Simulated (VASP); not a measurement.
Set up this calculation in VASP 6.6.1, as the native input.

- Task: single point
- Functional: PBE
- Potentials or basis: VASP PAW PBE potentials, release 64 (Ti_sv, C)
- Cutoff: 520 eV
- k mesh: 14 × 14 × 14
- Occupations: gaussian, width 0.15 eV
- Spin: no spin polarisation
- Dipole correction: no
- Further INCAR settings: ALGO = Normal; EDIFF = 1e-06; NBANDS = 15

The structure of TiC lies in POSCAR:

```
TiC
1.0
   -0.0000003114      2.1664756026      2.1664766075
    2.1664818064      0.0000003438      2.1664759523
    2.1664864015      2.1664795425     -0.0000042513
Ti C
1 1
Direct
   -0.0000000297     -0.0000000487      0.0000001118
    0.5000000297      0.5000000487      0.4999998882
```

One way to write it, as run:

INCAR

```
PREC = Accurate
ENCUT = 520
EDIFF = 1E-6
ISMEAR = 0
SIGMA = 0.15
LREAL = F
LASPH = T
NELM = 60
ALGO = Normal
ISIF = 2
LWAVE = F
LCHARG = F
GGA = PE
NBANDS = 15
```

KPOINTS

```
regular mesh
0
Gamma
  14 14 14
```

Potentials or basis: VASP PAW PBE potentials, release 64 (Ti_sv, C).

Launch:

```sh
$ cat potpaw_PBE.64/Ti_sv/POTCAR potpaw_PBE.64/C/POTCAR > POTCAR
$ mpirun -np 1 vasp_std > vasp.out
```

It gave:

```
Pressure               : 0.2 GPa
Band gap on the k mesh : zero (bands 8 and 9 overlap by 1.10 eV)
```

Run time: 64 s on 1 thread of AMD EPYC 7R43 64-Core Processor (Zen 3), with other jobs on the host, peak memory 0.13 GiB.
